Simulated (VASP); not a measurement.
# I (Fd-3m) in VASP: notebook

I is run at these levels: PBE; tasks: single point.

All numbers are computed with VASP 6.6.1; they aren't measurements. Logs are shortened: lines on timing, memory, paths and dates and some standing lists are left out, and cuts for length are marked.

## 1. The cell of the first run

Symmetry: Fd-3m, No. 227, cubic system. Conventional cell: a = 6.105 Å, b = 6.105 Å, c = 6.105 Å, α = 90.00°, β = 90.00°, γ = 90.00°. I (site symmetry -43m) has 4 I at 2.64 Å within 3.5 Å.

## 2. Single point, PBE

INCAR reads:

```
ALGO = Normal
EDIFF = 1E-6
ENCUT = 500
GGA = PE
GGA_COMPAT = F
ISIF = 2
ISMEAR = -1
LASPH = T
LCHARG = F
LREAL = F
LWAVE = F
NBANDS = 14
NELM = 120
PREC = Accurate
SIGMA = 0.1
```

KPOINTS reads:

```
k-points
0
Gamma
  11 11 11
```

POSCAR reads:

```
I
1.0
    0.0000000000      3.0526233157      3.0526233157
    3.0526233157      0.0000000000      3.0526233157
    3.0526233157      3.0526233157      0.0000000000
I
2
Direct
   -0.1250000000     -0.1250000000     -0.1250000000
    0.1250000000      0.1250000000      0.1250000000
```

Potentials or basis: VASP PAW PBE potentials, release 64 (I).

Launch:

```bash
> cat potpaw_PBE.64/I/POTCAR > POTCAR
> mpirun -np 1 vasp_std > vasp.out
```

OUTCAR:

```text
EDIFF = 1E-6
   ENCUT = 500
   GGA = PE
   ISIF = 2
   ISMEAR = -1
   LASPH = T
   LREAL = F
   NELM = 120
   PREC = Accurate

 ion  position               nearest neighbor table
   1  0.875  0.875  0.875-   2 2.64   2 2.64   2 2.64   2 2.64
   2  0.125  0.125  0.125-   1 2.64   1 2.64   1 2.64   1 2.64

  LATTYP: Found a face centered cubic cell.
 ALAT       =     6.1052466314

  Lattice vectors:

 A1 = (   0.0000000000,   3.0526233157,   3.0526233157)
 A2 = (   3.0526233157,   0.0000000000,   3.0526233157)
 A3 = (   3.0526233157,   3.0526233157,   0.0000000000)

Analysis of symmetry for initial positions (statically):
=====================================================================
 Subroutine PRICEL returns:
 Original cell was already a primitive cell.

 Routine SETGRP: Setting up the symmetry group for a
 face centered cubic supercell.

 Subroutine GETGRP returns: Found 48 space group operations
 (whereof 12 operations were pure point group operations)
 out of a pool of 48 trial point group operations.

The static configuration has the point symmetry D_3d.
 The point group associated with its full space group is O_h .

Analysis of symmetry for dynamics (positions and initial velocities):
=====================================================================
 Subroutine PRICEL returns:
 Original cell was already a primitive cell.

 Routine SETGRP: Setting up the symmetry group for a
 face centered cubic supercell.

 Subroutine GETGRP returns: Found 48 space group operations
 (whereof 12 operations were pure point group operations)
 out of a pool of 48 trial point group operations.

The dynamic configuration has the point symmetry D_3d.
 The point group associated with its full space group is O_h .

 Subroutine INISYM returns: Found 48 space group operations
 (whereof 12 operations are pure point group operations),
 and found     1 'primitive' translations

----------------------------------------------------------------------------------------

                                     Primitive cell

  volume of cell :      56.8918

  direct lattice vectors                    reciprocal lattice vectors
     0.000000000  3.052623316  3.052623316    -0.163793547  0.163793547  0.163793547
     3.052623316  0.000000000  3.052623316     0.163793547 -0.163793547  0.163793547
     3.052623316  3.052623316  0.000000000     0.163793547  0.163793547 -0.163793547

  length of vectors
     4.317061294  4.317061294  4.317061294     0.283698745  0.283698745  0.283698745

  position of ions in fractional coordinates (direct lattice)
     0.875000000  0.875000000  0.875000000
     0.125000000  0.125000000  0.125000000

  ion indices of the primitive-cell ions
   primitive index   ion index
                 1           1
                 2           2

----------------------------------------------------------------------------------------

 KPOINTS: k-points

Automatic generation of k-mesh.
 Grid dimensions read from file:
 generate k-points for:   11   11   11

 Generating k-lattice:

  Cartesian coordinates                     Fractional coordinates (reciprocal lattice)
    -0.014890322  0.014890322  0.014890322     0.090909091  0.000000000  0.000000000
     0.014890322 -0.014890322  0.014890322     0.000000000  0.090909091  0.000000000
     0.014890322  0.014890322 -0.014890322     0.000000000  0.000000000  0.090909091

  Length of vectors
     0.025790795  0.025790795  0.025790795

  Shift w.r.t. Gamma in fractional coordinates (k-lattice)
     0.000000000  0.000000000  0.000000000

 Subroutine IBZKPT returns following result:
 ===========================================

 Found     56 irreducible k-points:

 Following reciprocal coordinates:
            Coordinates               Weight
  0.000000  0.000000  0.000000      1.000000
  0.090909  0.000000  0.000000      8.000000
  0.181818  0.000000  0.000000      8.000000
  0.272727  0.000000  0.000000      8.000000
  0.363636  0.000000  0.000000      8.000000
  0.454545  0.000000  0.000000      8.000000
[... 16 lines left out ...]
 -0.272727  0.181818  0.000000     24.000000
 -0.181818  0.181818  0.000000     12.000000
 [... further k-points ...]
   k-points           NKPTS =     56   k-points in BZ     NKDIM =     56   number of bands    NBANDS=     14
   number of dos      NEDOS =    301   number of ions     NIONS =      2
   total plane-waves  NPLWV =  32768
   dimension x,y,z NGX =    32 NGY =   32 NGZ =   32
   dimension x,y,z NGXF=    64 NGYF=   64 NGZF=   64
   ions per type =               2
   NGX,Y,Z   is equivalent  to a cutoff of  12.32, 12.32, 12.32 a.u.
   NGXF,Y,Z  is equivalent  to a cutoff of  24.65, 24.65, 24.65 a.u.
 SYSTEM =  unknown system
   PREC   = accura    normal or accurate (medium, high low for compatibility)
   ISTART =      0    job   : 0-new  1-cont  2-samecut
   ICHARG =      2    charge: 1-file 2-atom 10-const
   ISPIN  =      1    spin polarized calculation?
   LNONCOLLINEAR =      F non collinear calculations
   LSORBIT =      F    spin-orbit coupling
   LASPH  =      T    aspherical Exc in radial PAW
   ENCUT  =  500.0 eV  36.75 Ry    6.06 a.u.   7.87  7.87  7.87*2*pi/ulx,y,z
   NELM   =    120;   NELMIN=  2; NELMDL= -5     # of ELM steps
   EDIFF  = 0.1E-05   stopping-criterion for ELM
   LREAL  =      F    real-space projection
   EDIFFG = 0.1E-04   stopping-criterion for IOM
   NSW    =      0    number of steps for IOM
   IBRION =     -1    ionic relax: 0-MD 1-quasi-New 2-CG
   NFREE  =      0    steps in history (QN), initial steepest desc. (CG)
   ISIF   =      2    stress and relaxation
   ISYM   =      2    0-nonsym 1-usesym 2-fastsym
   POTIM  = 0.5000    time-step for ionic-motion
   TEBEG  =    0.0;   TEEND  =   0.0 temperature during run
   PSTRESS=    0.0 pullay stress
   NELECT =      14.0000    total number of electrons
   NUPDOWN=      -1.0000    fix difference up-down
   EMIN   =  10.00;   EMAX   =-10.00  energy-range for DOS
   EFERMI =   0.00;   METHOD = LEGACY
   ISMEAR =    -1;   SIGMA  =   0.10  broadening in eV -4-tet -1-fermi 0-gaus
   EFERMI_NEDOS =   21; number of points for ismear=-14 and -15
   IALGO  =     38    algorithm
   IMIX   =      4    mixing-type and parameters
     AMIX     =   0.40;   BMIX     =  1.00
     AMIX_MAG =   1.60;   BMIX_MAG =  1.00
  volume/ion in A,a.u.               =      28.45       191.96
  Fermi-wavevector in a.u.,A,eV,Ry     =   1.025890  1.938652 14.319466  1.052451
  Thomas-Fermi vector in A             =   2.159754
   LORBIT       =      0    0 simple, 1 ext, 2 COOP (PROOUT), +10 PAW based schemes
   GGA     = PE    functional components
   LHFCALC =     F    Hartree Fock is set to
   AEXX    =    0.0000 exact exchange contribution
   IVDW    =     0    specifies the selected vdW correction
   LEPSILON=     F    determine dielectric tensor
   LRPA    =     F    only Hartree local field effects (RPA)
 non-spin polarized calculation
  energy-cutoff  :      500.00
  volume of cell :       56.89
 maximum number of plane-waves:      1460
   NGX = 15   NGY = 15   NGZ = 15

 number of electron      14.0000001 magnetization

 Free energy of the ion-electron system (eV)
  ---------------------------------------------------
  ext. energy  EPLUGINS =         0.00000000
  ---------------------------------------------------
  free energy    TOTEN  =         2.77924850 eV

  energy without entropy =        2.83995070  energy(sigma->0) =        2.80959960

 E-fermi :   8.9528     XC(G=0):  -9.6601

 val. band max:        8.9081114286   @ k =  -0.3636   0.3636   0.1818
 cond. band min:       8.9801451558   @ k =   0.3636   0.0909   0.0000
 fundamental gap:      0.0720337272
 Fermi energy:         8.9527700221

 k-point     1 :       0.0000    0.0000    0.0000
  band No.  band energies     occupation
      1      -9.4795      2.00000
      2      -1.0950      2.00000
      3       2.8296      2.00000
      4       2.8296      2.00000
      5       2.8296      2.00000
      6       6.1615      2.00000
      7       6.1615      2.00000
      8       6.1615      2.00000
      9      11.8082      0.00000
     10      13.8932      0.00000
     11      13.8932      0.00000
     12      15.9051      0.00000
     13      15.9051      0.00000
     14      15.9051      0.00000

 k-point     2 :       0.0909    0.0000    0.0000
  band No.  band energies     occupation
      1      -9.4050      2.00000
      2      -1.4801      2.00000
      3       2.7265      2.00000
      4       2.7265      2.00000
      5       2.9680      2.00000
      6       6.3197      2.00000
      7       6.3197      2.00000
      8       6.3608      2.00000
      9      12.1144      0.00000
     10      13.6236      0.00000
     11      13.6236      0.00000
     12      15.6701      0.00000
     13      16.4585      0.00000
     14      16.4585      0.00000

 k-point     3 :       0.1818    0.0000    0.0000
  band No.  band energies     occupation
      1      -9.1877      2.00000
      2      -2.3584      2.00000
      3       2.4870      2.00000
      4       2.4870      2.00000
      5       3.1064      2.00000
      6       6.6973      2.00000
      7       6.6973      2.00000
      8       7.0379      2.00000
      9      12.8239      0.00000
     10      13.2937      0.00000
     11      13.2937      0.00000
     12      15.3673      0.00000
     13      17.6525      0.00000
     14      17.6525      0.00000
[... 324 lines left out ...]
 k-point    23 :      -0.2727    0.1818    0.0000
  band No.  band energies     occupation
      1      -8.3356      2.00000
      2      -4.3886      2.00000
      3       0.9024      2.00000
      4       2.0116      2.00000
      5       4.2659      2.00000
      6       7.5771      2.00000
      7       7.5908      2.00000
      8       8.8035      1.63303
      9      12.7579      0.00000
     10      13.6522      0.00000
     11      14.5634      0.00000
     12      16.3116      0.00000
     13      17.5761      0.00000
     14      19.1582      0.00000

 k-point    24 :      -0.1818    0.1818    0.0000
  band No.  band energies     occupation
      1      -8.7253      2.00000
      2      -3.6023      2.00000
      3       1.2888      2.00000
      4       2.2828      2.00000
      5       4.0232      2.00000
      6       7.0898      2.00000
      7       7.1570      2.00000
      8       8.2758      1.99771
      9      12.5941      0.00000
     10      13.8265      0.00000
     11      13.8402      0.00000
     12      16.5267      0.00000
     13      17.7506      0.00000
     14      17.9693      0.00000

 [... further k-points ...]

------------------------ aborting loop because EDIFF is reached ----------------------------------------

  FORCE on cell =-STRESS in cart. coord.  units (eV):
  Direction    XX          YY          ZZ          XY          YZ          ZX
  --------------------------------------------------------------------------------------
  -------------------------------------------------------------------------------------
  Total       16.6663926     16.6663926     16.6663926      0.0000000     -0.0000000      0.0000000
  in kB      469.3561836    469.3561836    469.3561836      0.0000000     -0.0000000      0.0000000
  external PRESSURE =     469.3561836 kB  Pullay stress =       0.0000000 kB

 VOLUME and BASIS-vectors are now :
 -----------------------------------------------------------------------------
  energy-cutoff  :      500.00
  volume of cell :       56.89
      direct lattice vectors                 reciprocal lattice vectors
     0.000000000  3.052623316  3.052623316    -0.163793547  0.163793547  0.163793547
     3.052623316  0.000000000  3.052623316     0.163793547 -0.163793547  0.163793547
     3.052623316  3.052623316  0.000000000     0.163793547  0.163793547 -0.163793547

 POSITION                                       TOTAL-FORCE (eV/Angst)
 -----------------------------------------------------------------------------------
      5.34209      5.34209      5.34209         0.000000      0.000000      0.000000
      0.76316      0.76316      0.76316        -0.000000     -0.000000      0.000000
 -----------------------------------------------------------------------------------
    total drift:                                0.000000      0.000000     -0.000000

  FREE ENERGIE OF THE ION-ELECTRON SYSTEM (eV)
  ---------------------------------------------------
  free  energy   TOTEN  =         2.7792484990 eV

  energy  without entropy=        2.8399506950  energy(sigma->0) =        2.80959960
```

Run time: 19 s. Hardware: 1 thread of Intel Xeon 8481C, shared host; peak memory 0.19 GiB.

Results:

```
Free energy            : 2.7792 eV
Pressure               : 46.9 GPa
Band gap on the k mesh : zero (bands 7 and 8 overlap by 4.49 eV)
```

Levels at points of the mesh, in eV from the Fermi level:
```csv
k point,band 4,band 5,band 6,band 7,band 8,band 9,band 10,band 11
"(0.00, 0.00, 0.00)",-6.12,-6.12,-2.79,-2.79,-2.79,2.86,4.94,4.94
```

Caveat: the cell stands under pressure; spin-orbit coupling is left out, which moves the levels of the heavy elements.

(Continued in part 2 of 2.)

The gap in the log of VASP goes by the Fermi energy; the results here count the filled bands.